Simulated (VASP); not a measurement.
A run of VASP 6.6.1:

File INCAR:

```
ALGO = Normal ; DIPOL = 0.5 0.5 0.500
EDIFF = 1E-6 ; ENCUT = 520
GGA = PE ; GGA_COMPAT = False
IDIPOL = 3 ; ISIF = 2
ISMEAR = 0 ; IVDW = 12
LASPH = True ; LCHARG = True
LDIPOL = True ; LELF = True
LREAL = False ; LVACPOTAV = True
LVHAR = True ; LWAVE = False
NBANDS = 11 ; NELM = 120
NELMDL = -8 ; PREC = Accurate
SIGMA = 0.02
```

File KPOINTS:

```
k-points
0
Gamma
  9 9 1
```

The input POSCAR:

```
AlN
1.0
    3.1770000000      0.0000000000      0.0000000000
   -1.5885000000      2.7513627078      0.0000000000
    0.0000000000      0.0000000000     28.0000000000
Al N
1 1
Direct
    0.3333333333      0.6666666667      0.5101964286
    0.6666666667      0.3333333333      0.4898035714
```

Potentials or basis: VASP PAW PBE potentials, release 64 (Al, N).

The run is started by

```console
$ cat potpaw_PBE.64/Al/POTCAR potpaw_PBE.64/N/POTCAR > POTCAR
$ mpirun -np 1 vasp_std > vasp.out
```

Hardware: 1 thread of Intel Xeon 8481C, on a shared host.

Problem. How long does it take, and how much memory?

Solution. Run time: 63 s on 1 thread of Intel Xeon 8481C (shared host), peak memory 0.35 GiB. Counts: scf iterations 26, k points 12.
